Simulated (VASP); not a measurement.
**HfC: single point with PBE**

HfC:

```
Hf C
1.0
     2.43943    0.00000    0.00000
     0.00000    4.69500    0.00000
     0.00000    0.00000    2.56227
Hf C
1 1
Direct
  0.00000 0.00000 0.00000
  0.00000 0.50000 0.75000
```

```
Program                : VASP 6.6.1
Task                   : single point
Functional             : PBE
Potentials or basis    : VASP PAW PBE potentials, release 64 (Hf_pv, C)
Cutoff                 : 600 eV
k mesh                 : 11 × 6 × 10
Occupations            : gaussian, width 0.021 eV
Spin                   : no spin polarisation
Dipole correction      : no
Further INCAR settings : ALGO = Normal; EDIFF = 1e-06; NBANDS = 14
```

* Pressure: 10.6 GPa
* Largest force: 0.127 eV/Å
* Band gap on the k mesh: zero (bands 7 and 8 overlap by 1.67 eV)

Forces in eV/Å, atoms in the order of the input:
```
Hf   0.000  0.000  0.127
C    0.000  0.000 -0.127
```

Stress tensor (GPa, compression positive):
```
 55.00   0.00   0.00
  0.00 -50.49   0.00
  0.00   0.00  27.24
```

Levels at points of the mesh, in eV from the Fermi level:
| k point | band 4 | band 5 | band 6 | band 7 | band 8 | band 9 | band 10 | band 11 |
| --- | --- | --- | --- | --- | --- | --- | --- | --- |
| (0.00, 0.00, 0.00) | -11.80 | -4.40 | -2.54 | -2.36 | 3.08 | 4.42 | 5.07 | 6.25 |
| (0.00, 0.50, 0.00) | -11.00 | -6.18 | -2.88 | -2.22 | 3.34 | 4.00 | 6.03 | 7.66 |
| (0.00, 0.00, 0.50) | -8.97 | -4.17 | -3.44 | -1.63 | 2.50 | 4.81 | 5.27 | 5.83 |
| (0.00, 0.50, 0.50) | -8.85 | -4.20 | -2.46 | -1.49 | 1.02 | 2.87 | 4.94 | 5.43 |

Wall time 33 s on 1 thread of Intel Xeon 8481C, with other jobs on the host, peak memory 0.21 GiB.

Caveat: the stress differs along the axes, from -50 to 55 GPa; spin-orbit coupling is left out, which moves the levels of the heavy elements.
